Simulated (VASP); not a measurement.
# Ga (Cmcm) in VASP: further runs

The runs below take Ga through relaxation of shape and atoms at fixed volume, single point, with PBEsol.

Everything below comes from runs of VASP 6.6.1. Logs are shortened: lines on timing, memory, paths and dates and some standing lists are left out, and cuts for length are marked.

## Step 1: The cell of the first run

It takes space group Cmcm (No. 63, orthorhombic). Conventional cell: a = 2.719 Å, b = 7.892 Å, c = 3.284 Å, α = 90.00°, β = 90.00°, γ = 90.00°. Ga (site symmetry m2m) has 10 Ga at 2.67 to 3.28 Å within 3.5 Å.

## Step 2: Relaxation of shape and atoms at fixed volume, PBEsol (17.61 Å³/atom)

INCAR

```
SYSTEM = Ga
  ALGO = Fast
  EDIFF = 1E-6
  EDIFFG = -0.001
  ENCUT = 600
  GGA = PS
  IBRION = 2
  ISIF = 4
  ISMEAR = -1
  LASPH = .True.
  LCHARG = .False.
  LREAL = .False.
  LWAVE = .False.
  NELM = 100
  NSW = 80
  PREC = Accurate
  SIGMA = 0.15
```

KPOINTS

```
k-points
0
Gamma
  16 16 14
  0 0 0
```

POSCAR

```
Ga
1.0
    1.3593763110     -3.9458206187      0.0000000000
    1.3593763110      3.9458206187      0.0000000000
    0.0000000000      0.0000000000      3.2835462513
Ga
2
Direct
    0.8662816437      0.1337183563      0.2500000000
    0.1337183563      0.8662816437      0.7500000000
```

Potentials or basis: VASP PAW PBE potentials, release 64 (Ga_d).

On the command line:

```console
$ cat potpaw_PBE.64/Ga_d/POTCAR > POTCAR
$ mpirun -np 1 vasp_std > vasp.out
```

OUTCAR:

```text
SYSTEM = Ga
   EDIFF = 1E-6
   EDIFFG = -0.001
   ENCUT = 600
   GGA = PS
   IBRION = 2
   ISIF = 4
   ISMEAR = -1
   LASPH = .True.
   LREAL = .False.
   NELM = 100
   NSW = 80
   PREC = Accurate

 ion  position               nearest neighbor table
   1  0.866  0.134  0.250-   2 2.67   2 2.67   2 2.81   2 2.81   2 2.81   2 2.81
   2  0.134  0.866  0.750-   1 2.67   1 2.67   1 2.81   1 2.81   1 2.81   1 2.81

  LATTYP: Found a base centered orthorhombic cell.
 ALAT       =     2.7187526220
 B/A-ratio  =     2.9026698397
 C/A-ratio  =     1.2077399851

  Lattice vectors:

 A1 = (   1.3593763110,  -3.9458206187,   0.0000000000)
 A2 = (   1.3593763110,   3.9458206187,   0.0000000000)
 A3 = (   0.0000000000,   0.0000000000,   3.2835462513)

Analysis of symmetry for initial positions (statically):
=====================================================================
 Subroutine PRICEL returns:
 Original cell was already a primitive cell.

 Routine SETGRP: Setting up the symmetry group for a
 base centered orthorhombic supercell.

 Subroutine GETGRP returns: Found  8 space group operations
 (whereof  4 operations were pure point group operations)
 out of a pool of  8 trial point group operations.

The static configuration has the point symmetry C_2h.
 The point group associated with its full space group is D_2h.

Analysis of symmetry for dynamics (positions and initial velocities):
=====================================================================
 Subroutine PRICEL returns:
 Original cell was already a primitive cell.

 Routine SETGRP: Setting up the symmetry group for a
 base centered orthorhombic supercell.

 Subroutine GETGRP returns: Found  8 space group operations
 (whereof  4 operations were pure point group operations)
 out of a pool of  8 trial point group operations.

The dynamic configuration has the point symmetry C_2h.
 The point group associated with its full space group is D_2h.

 Subroutine INISYM returns: Found  8 space group operations
 (whereof  4 operations are pure point group operations),
 and found     1 'primitive' translations

----------------------------------------------------------------------------------------

                                     Primitive cell

  volume of cell :      35.2249

  direct lattice vectors                    reciprocal lattice vectors
     1.359376311 -3.945820619  0.000000000     0.367815737 -0.126716353  0.000000000
     1.359376311  3.945820619  0.000000000     0.367815737  0.126716353  0.000000000
     0.000000000  0.000000000  3.283546251     0.000000000  0.000000000  0.304548779

  length of vectors
     4.173416383  4.173416383  3.283546251     0.389031426  0.389031426  0.304548779

  position of ions in fractional coordinates (direct lattice)
     0.866281644  0.133718356  0.250000000
     0.133718356  0.866281644  0.750000000

  ion indices of the primitive-cell ions
   primitive index   ion index
                 1           1
                 2           2

----------------------------------------------------------------------------------------

 KPOINTS: k-points

Automatic generation of k-mesh.
 Grid dimensions read from file:
 generate k-points for:   16   16   14

 Generating k-lattice:

  Cartesian coordinates                     Fractional coordinates (reciprocal lattice)
     0.022988484 -0.007919772  0.000000000     0.062500000  0.000000000  0.000000000
     0.022988484  0.007919772  0.000000000     0.000000000  0.062500000  0.000000000
     0.000000000  0.000000000  0.021753484     0.000000000  0.000000000  0.071428571

  Length of vectors
     0.024314464  0.024314464  0.021753484

  Shift w.r.t. Gamma in fractional coordinates (k-lattice)
     0.000000000  0.000000000  0.000000000

 Subroutine IBZKPT returns following result:
 ===========================================

 Found    584 irreducible k-points:

 Following reciprocal coordinates:
            Coordinates               Weight
  0.000000  0.000000  0.000000      1.000000
  0.062500  0.000000  0.000000      4.000000
  0.125000  0.000000  0.000000      4.000000
  0.187500 -0.000000  0.000000      4.000000
  0.250000  0.000000  0.000000      4.000000
  0.312500 -0.000000  0.000000      4.000000
[... 16 lines left out ...]
 -0.125000  0.062500  0.000000      4.000000
 -0.062500  0.062500  0.000000      2.000000
 [... further k-points ...]
   k-points           NKPTS =    584   k-points in BZ     NKDIM =    584   number of bands    NBANDS=     17
   number of dos      NEDOS =    301   number of ions     NIONS =      2
   total plane-waves  NPLWV =  36288
   dimension x,y,z NGX =    36 NGY =   36 NGZ =   28
   dimension x,y,z NGXF=    72 NGYF=   72 NGZF=   56
   ions per type =               2
   NGX,Y,Z   is equivalent  to a cutoff of  14.34, 14.34, 14.18 a.u.
   NGXF,Y,Z  is equivalent  to a cutoff of  28.68, 28.68, 28.35 a.u.
 SYSTEM =  Ga
   PREC   = accura    normal or accurate (medium, high low for compatibility)
   ISTART =      0    job   : 0-new  1-cont  2-samecut
   ICHARG =      2    charge: 1-file 2-atom 10-const
   ISPIN  =      1    spin polarized calculation?
   LNONCOLLINEAR =      F non collinear calculations
   LSORBIT =      F    spin-orbit coupling
   LASPH  =      T    aspherical Exc in radial PAW
   ENCUT  =  600.0 eV  44.10 Ry    6.64 a.u.   8.34  8.34  6.56*2*pi/ulx,y,z
   NELM   =    100;   NELMIN=  2; NELMDL= -5     # of ELM steps
   EDIFF  = 0.1E-05   stopping-criterion for ELM
   LREAL  =      F    real-space projection
   EDIFFG = -.1E-02   stopping-criterion for IOM
   NSW    =     80    number of steps for IOM
   IBRION =      2    ionic relax: 0-MD 1-quasi-New 2-CG
   NFREE  =      1    steps in history (QN), initial steepest desc. (CG)
   ISIF   =      4    stress and relaxation
   ISYM   =      2    0-nonsym 1-usesym 2-fastsym
   POTIM  = 0.5000    time-step for ionic-motion
   TEBEG  =    0.0;   TEEND  =   0.0 temperature during run
   PSTRESS=    0.0 pullay stress
   NELECT =      26.0000    total number of electrons
   NUPDOWN=      -1.0000    fix difference up-down
   EMIN   =  10.00;   EMAX   =-10.00  energy-range for DOS
   EFERMI =   0.00;   METHOD = LEGACY
   ISMEAR =    -1;   SIGMA  =   0.15  broadening in eV -4-tet -1-fermi 0-gaus
   EFERMI_NEDOS =   21; number of points for ismear=-14 and -15
   IALGO  =     68    algorithm
   IMIX   =      4    mixing-type and parameters
     AMIX     =   0.40;   BMIX     =  1.00
     AMIX_MAG =   1.60;   BMIX_MAG =  1.00
  volume/ion in A,a.u.               =      17.61       118.85
  Fermi-wavevector in a.u.,A,eV,Ry     =   1.479503  2.795856 29.782194  2.188930
  Thomas-Fermi vector in A             =   2.593653
   LORBIT       =      0    0 simple, 1 ext, 2 COOP (PROOUT), +10 PAW based schemes
   GGA     = PS    functional components
   LHFCALC =     F    Hartree Fock is set to
   AEXX    =    0.0000 exact exchange contribution
   IVDW    =     0    specifies the selected vdW correction
   LEPSILON=     F    determine dielectric tensor
   LRPA    =     F    only Hartree local field effects (RPA)
 conjugate gradient relaxation of ions
 non-spin polarized calculation
 RMM-DIIS sequential band-by-band and
  energy-cutoff  :      600.00
  volume of cell :       35.22
 maximum number of plane-waves:      1210
 NGX is ok and might be reduce to    36

--------------------------------------- Ionic step        1  -------------------------------------------

 number of electron      25.9999999 magnetization

 Free energy of the ion-electron system (eV)
  ---------------------------------------------------
  ext. energy  EPLUGINS =         0.00000000
  ---------------------------------------------------
  free energy    TOTEN  =        -6.70704874 eV

  energy without entropy =       -6.65835864  energy(sigma->0) =       -6.68270369

------------------------ aborting loop because EDIFF is reached ----------------------------------------

  FORCE on cell =-STRESS in cart. coord.  units (eV):
  Direction    XX          YY          ZZ          XY          YZ          ZX
  --------------------------------------------------------------------------------------
  -------------------------------------------------------------------------------------
  Total        0.2850813      0.2912452      0.2736736      0.0000000      0.0000000      0.0000000
  in kB       12.9666883     13.2470527     12.4478223      0.0000000      0.0000000      0.0000000
  external PRESSURE =      12.8871877 kB  Pullay stress =       0.0000000 kB
[... 89 lines left out ...]
  FREE ENERGIE OF THE ION-ELECTRON SYSTEM (eV)
  ---------------------------------------------------
  free  energy   TOTEN  =        -6.7070588938 eV

  energy  without entropy=       -6.6583191257  energy(sigma->0) =       -6.68268901

[... ionic steps 4 to 8 ...]

--------------------------------------- Ionic step        9  -------------------------------------------

 number of electron      25.9999997 magnetization

------------------------ aborting loop because EDIFF is reached ----------------------------------------

  FORCE on cell =-STRESS in cart. coord.  units (eV):
  Direction    XX          YY          ZZ          XY          YZ          ZX
  --------------------------------------------------------------------------------------
  -------------------------------------------------------------------------------------
  Total        0.2940230      0.2925620      0.2925521      0.0000000      0.0000000      0.0000000
  in kB       13.3733966     13.3069462     13.3064932      0.0000000      0.0000000      0.0000000
  external PRESSURE =      13.3289453 kB  Pullay stress =       0.0000000 kB
[... 57 lines left out ...]
  energy  without entropy=       -6.6582748591  energy(sigma->0) =       -6.68266903

--------------------------------------- Ionic step       11  -------------------------------------------

 number of electron      25.9999997 magnetization

 Free energy of the ion-electron system (eV)
  ---------------------------------------------------
  ext. energy  EPLUGINS =         0.00000000
  ---------------------------------------------------
  free energy    TOTEN  =        -6.70706290 eV

  energy without entropy =       -6.65827892  energy(sigma->0) =       -6.68267091

 E-fermi :   6.0408     XC(G=0): -11.4578

 val. band max:        6.0385538063   @ k =   0.3125   0.3125   0.3571
 cond. band min:       6.0429583680   @ k =   0.3125   0.2500   0.4286
 fundamental gap:      0.0044045617
 Fermi energy:         6.0408372318

 k-point     1 :       0.0000    0.0000    0.0000
  band No.  band energies     occupation
      1      -9.1853      2.00000
      2      -9.1783      2.00000
      3      -9.1240      2.00000
      4      -9.1231      2.00000
      5      -8.8067      2.00000
      6      -8.8049      2.00000
[... 9 lines left out ...]
     16      15.9056      0.00000
     17      16.6421      0.00000
[... 443 lines left out ...]
      1      -9.1872      2.00000
      2      -9.1734      2.00000
      3      -9.1386      2.00000
      4      -9.1021      2.00000
      5      -8.8149      2.00000
      6      -8.8081      2.00000
[... 9 lines left out ...]
     16      15.6393      0.00000
     17      16.2468      0.00000

 [... further k-points ...]

------------------------ aborting loop because EDIFF is reached ----------------------------------------

  FORCE on cell =-STRESS in cart. coord.  units (eV):
  Direction    XX          YY          ZZ          XY          YZ          ZX
  --------------------------------------------------------------------------------------
  -------------------------------------------------------------------------------------
  Total        0.2897507      0.2909327      0.2918777      0.0000000      0.0000000      0.0000000
  in kB       13.1790758     13.2328381     13.2758194      0.0000000      0.0000000      0.0000000
  external PRESSURE =      13.2292444 kB  Pullay stress =       0.0000000 kB
[... 17 lines left out ...]
  FREE ENERGIE OF THE ION-ELECTRON SYSTEM (eV)
  ---------------------------------------------------
  free  energy   TOTEN  =        -6.7070628977 eV

  energy  without entropy=       -6.6582789237  energy(sigma->0) =       -6.68267091

 reached required accuracy - stopping structural energy minimisation
```

Wall time 51 min (1 thread of Intel Xeon 8259CL, shared host); peak memory 0.49 GiB.

What came out:

```yaml
Free_energy: -6.7071 eV
Energy_gained_by_relaxing: 0.0 meV/atom
Ionic_steps: 11
Pressure_after_relaxing: 1.3 GPa
Band_gap_on_the_k_mesh: zero (bands 13 and 14 overlap by 8.88 eV)
```

Final structure:
```cif
data_structure
_symmetry_space_group_name_H-M 'P 1'
_symmetry_Int_Tables_number 1
_cell_length_a 4.1777
_cell_length_b 4.1777
_cell_length_c 3.2799
_cell_angle_alpha 90.000
_cell_angle_beta 90.000
_cell_angle_gamma 142.024
_cell_volume 35.22
loop_
_atom_site_label
_atom_site_type_symbol
_atom_site_fract_x
_atom_site_fract_y
_atom_site_fract_z
_atom_site_occupancy
Ga1 Ga 0.86637 0.13363 0.25000 1
Ga2 Ga 0.13363 0.86637 0.75000 1
```

Caveat: the PAW data sets were made with another functional, which shifts forces and pressure a little.

## Step 3: Single point, PBEsol

This run uses another cell than the first one, of 18.68 Å³/atom.

INCAR

```
SYSTEM = Ga
PREC = Accurate
ENCUT = 500
EDIFF = 1E-6
ISMEAR = 0
SIGMA = 0.1
LREAL = .FALSE.
LASPH = .TRUE.
NELM = 120
ALGO = Normal
ISIF = 2
LWAVE = .FALSE.
LCHARG = .FALSE.
GGA = PS
NBANDS = 20
GGA_COMPAT = .FALSE.
```

KPOINTS

```
Automatic mesh
0
G
  6 6 6
  0 0 0
```

POSCAR

```
Ga
1.0
    1.4500000000     -4.0650000000      0.0000000000
    1.4500000000      4.0650000000      0.0000000000
    0.0000000000      0.0000000000      3.1700000000
Ga
2
Direct
    0.8670000000      0.1330000000      0.2500000000
    0.1330000000      0.8670000000      0.7500000000
```

Potentials or basis: VASP PAW PBE potentials, release 64 (Ga_d).

On the command line:

```console
$ cat potpaw_PBE.64/Ga_d/POTCAR > POTCAR
$ mpirun -np 1 vasp_std > vasp.out
```

It took 21 s on 1 thread of Intel Xeon (Emerald Rapids), shared host; peak memory 0.17 GiB.

Results (log left out):

* Free energy: -6.6799 eV
* Pressure: -1.9 GPa
* Largest force: 0.196 eV/Å
* Band gap on the k mesh: zero (bands 13 and 14 overlap by 9.38 eV)

Forces on the atoms (eV/Å):
```
Ga   0.000  0.196  0.000
Ga   0.000 -0.196  0.000
```

Stress tensor (GPa, compression positive):
```
-1.38  0.00  0.00
 0.00 -2.90  0.00
 0.00  0.00 -1.45
```

Levels at points of the mesh, in eV from the Fermi level:
```tsv
k point	band 9	band 10	band 11	band 12	band 13	band 14	band 15	band 16	band 17	band 18
(0.00, 0.00, 0.00)	-14.55	-14.39	-11.03	-2.06	-1.37	3.10	6.79	8.03	8.97	10.69
(0.50, 0.00, 0.00)	-14.46	-14.45	-6.49	-5.21	-1.55	-0.22	6.71	6.93	9.12	9.52
(0.50, 0.50, 0.00)	-14.51	-14.46	-9.00	-8.38	5.34	6.00	6.06	7.29	7.41	9.61
(0.00, 0.00, 0.50)	-14.48	-14.48	-7.20	-7.20	2.07	2.07	2.70	2.70	10.55	10.55
(0.50, 0.00, 0.50)	-14.44	-14.44	-2.84	-2.84	-1.39	-1.39	2.07	2.07	4.44	4.44
(0.50, 0.50, 0.50)	-14.53	-14.53	-5.38	-5.38	-4.04	-4.04	9.80	9.80	11.62	11.62
```

Caveat: the k points lie up to 0.38 Å⁻¹ apart, too coarse for converged energies and pressures of a metal; the PAW data sets were made with another functional, which shifts forces and pressure a little.

## Step 4: Single point, PBEsol

This run uses another cell than the first one, of 15.24 Å³/atom.

INCAR

```
PREC = Accurate ; ENCUT = 500
EDIFF = 1E-6 ; ISMEAR = -1
SIGMA = 0.15 ; LREAL = False
LASPH = True ; NELM = 120
ALGO = Normal ; ISIF = 2
LWAVE = False ; LCHARG = False
GGA = PS ; NBANDS = 20
GGA_COMPAT = False
```

KPOINTS

```
Automatic mesh
0
Gamma
  16 16 14
```

POSCAR

```
Ga
1.0
    1.2931258938     -3.8361116753      0.0000000000
    1.2931258938      3.8361116753      0.0000000000
    0.0000000000      0.0000000000      3.0724268339
Ga
2
Direct
    0.8670912765      0.1329087235      0.2500000000
    0.1329087235      0.8670912765      0.7500000000
```

On the command line:

```console
$ cat potpaw_PBE.64/Ga_d/POTCAR > POTCAR
$ mpirun -np 1 vasp_std > vasp.out
```

Run time: 3.8 min. Hardware: 1 thread of Intel Xeon (Emerald Rapids), shared host; peak memory 0.37 GiB.

The run converged. Its results:

- Free energy: -6.4881 eV
- Pressure: 15.0 GPa
- Largest force: 0.004 eV/Å
- Band gap on the k mesh: zero (bands 13 and 14 overlap by 10.32 eV)

Forces in eV/Å, atoms in the order of the input:
```
Ga   0.000 -0.004  0.000
Ga   0.000  0.004  0.000
```

Levels at points of the mesh, in eV from the Fermi level:
```csv
k point,band 9,band 10,band 11,band 12,band 13,band 14,band 15,band 16,band 17,band 18
"(0.00, 0.00, 0.00)",-14.99,-14.79,-13.02,-3.10,-1.53,2.01,6.12,10.95,11.88,12.02
"(0.50, 0.00, 0.00)",-14.89,-14.82,-6.63,-6.16,-2.06,0.10,7.40,7.43,10.11,10.62
"(0.50, 0.50, 0.00)",-14.93,-14.87,-10.73,-9.91,4.59,5.56,7.17,7.38,8.55,11.22
"(0.00, 0.00, 0.50)",-14.88,-14.88,-8.83,-8.83,1.47,1.47,2.56,2.56,13.84,13.84
"(0.50, 0.00, 0.50)",-14.81,-14.81,-3.07,-3.07,-1.69,-1.69,2.05,2.05,4.82,4.82
"(0.50, 0.50, 0.50)",-15.00,-15.00,-6.54,-6.54,-5.48,-5.48,12.83,12.83,13.02,13.02
```

Caveat: the cell stands under pressure; the PAW data sets were made with another functional, which shifts forces and pressure a little.

## Step 5: Overview

| task | cell | k mesh | cutoff (eV) | smearing | gap on the mesh (eV) | pressure (GPa) |
| --- | --- | --- | --- | --- | --- | --- |
| relaxation of shape and atoms at fixed volume | relaxed from a = 4.173, b = 4.173, c = 3.284 Å, angles 90.0, 90.0, 142.0°, 2 atoms, atomic positions A | 16 × 16 × 14 | 600 | fermi-dirac 0.15 eV | none | 1.3 |
| single point | a = 4.316, b = 4.316, c = 3.170 Å, angles 90.0, 90.0, 140.7°, 2 atoms, atomic positions B | 6 × 6 × 6 | 500 | gaussian 0.1 eV | none | -1.9 |
| single point | a = 4.048, b = 4.048, c = 3.072 Å, angles 90.0, 90.0, 142.7°, 2 atoms, atomic positions C | 16 × 16 × 14 | 500 | fermi-dirac 0.15 eV | none | 15.0 |

Alike in all rows: level PBEsol; potentials or basis VASP PAW PBE potentials, release 64 (Ga_d); no spin polarisation.

Caveats: some runs use coarse meshes; the PAW data sets were made with another functional, which shifts forces and pressure a little; the cell stands under pressure (at least some runs).

Absolute energies hang on the potentials; compare differences alone.

The gap in the log of VASP goes by the Fermi energy; the results here count the filled bands.